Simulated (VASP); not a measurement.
Write the native input for VASP 6.6.1 that does the following.

```yaml
Task: single point
Functional: PBE-based global hybrid with 35 % exact exchange
Potentials_or_basis: VASP PAW PBE potentials, release 64 (Zn, S)
Cutoff: 520 eV
k_mesh: 4 × 4 × 4
Occupations: gaussian, width 0.01 eV
Spin: no spin polarisation
Dipole_correction: no
Grid_for_exact_exchange_PRECFOCK: Normal
Share_of_exact_exchange: 0.35
Further_INCAR_settings: ALGO = Normal; EDIFF = 1e-06; NBANDS = 16
```

The system is ZnS.

```
Zn S
1.0
     0.00000    2.69410    2.69410
     2.69410    0.00000    2.69410
     2.69410    2.69410    0.00000
Zn S
1 1
Direct
  0.25000 0.25000 0.25000
  0.00000 0.00000 0.00000
```

These files were run (other wordings do the same):

POSCAR

```
ZnS
1.0
    0.0000000000      2.6940955541      2.6940955541
    2.6940955541      0.0000000000      2.6940955541
    2.6940955541      2.6940955541      0.0000000000
Zn S
1 1
Direct
    0.2500000000      0.2500000000      0.2500000000
    0.0000000000      0.0000000000      0.0000000000
```

INCAR.step1

```
SYSTEM = ZnS
PREC     = Accurate       ! precision mode
ENCUT    = 520            ! plane-wave cutoff, eV
EDIFF    = 1E-5           ! SCF threshold, eV
ISMEAR   = 0              ! smearing method
SIGMA    = 0.01           ! smearing width, eV
LREAL    = .FALSE.        ! projectors in reciprocal space
LASPH    = .TRUE.         ! aspherical terms in the spheres
NELM     = 100            ! most SCF steps
ALGO     = Normal         ! electronic algorithm
ISIF     = 2              ! what is computed and relaxed
LWAVE    = .TRUE.         ! write WAVECAR
GGA      = PE             ! functional
NBANDS   = 16             ! bands
```

INCAR.step2

```
SYSTEM = ZnS
PREC     = Accurate       ! precision mode
ENCUT    = 520            ! plane-wave cutoff, eV
EDIFF    = 1E-6           ! SCF threshold, eV
ISMEAR   = 0              ! smearing method
SIGMA    = 0.01           ! smearing width, eV
LREAL    = .FALSE.        ! projectors in reciprocal space
LASPH    = .TRUE.         ! aspherical terms in the spheres
NELM     = 100            ! most SCF steps
ALGO     = Normal         ! electronic algorithm
ISIF     = 2              ! what is computed and relaxed
LWAVE    = .FALSE.        ! write WAVECAR
LCHARG   = .TRUE.         ! write CHGCAR
GGA      = PE             ! functional
LHFCALC  = .TRUE.         ! exact exchange
AEXX     = 0.35           ! exact-exchange fraction
PRECFOCK = Normal       
LELF     = .TRUE.         ! ELF
LVHAR    = .TRUE.       
ISTART   = 1            
NBANDS   = 16             ! bands
```

KPOINTS

```
Automatic mesh
0
G
  4 4 4
  0 0 0
```

Potentials or basis: VASP PAW PBE potentials, release 64 (Zn, S).

Command:

```sh
$ cat potpaw_PBE.64/Zn/POTCAR potpaw_PBE.64/S/POTCAR > POTCAR
$ cp INCAR.step1 INCAR
$ mpirun -np 1 vasp_std > vasp.out
$ cp INCAR.step2 INCAR
$ mpirun -np 1 vasp_std > vasp.out
```

Results of the run:

```json
{
  "Pressure": "1.1 GPa",
  "Band gap on the k mesh": "4.93 eV"
}
```

Caveat: the k points lie up to 0.50 Å⁻¹ apart; the PAW data sets were made with another functional, which shifts forces and pressure a little.

Run time: 9.6 min on 1 thread of AMD EPYC 7R13 Processor (Zen 3) (shared host), peak memory 0.13 GiB.
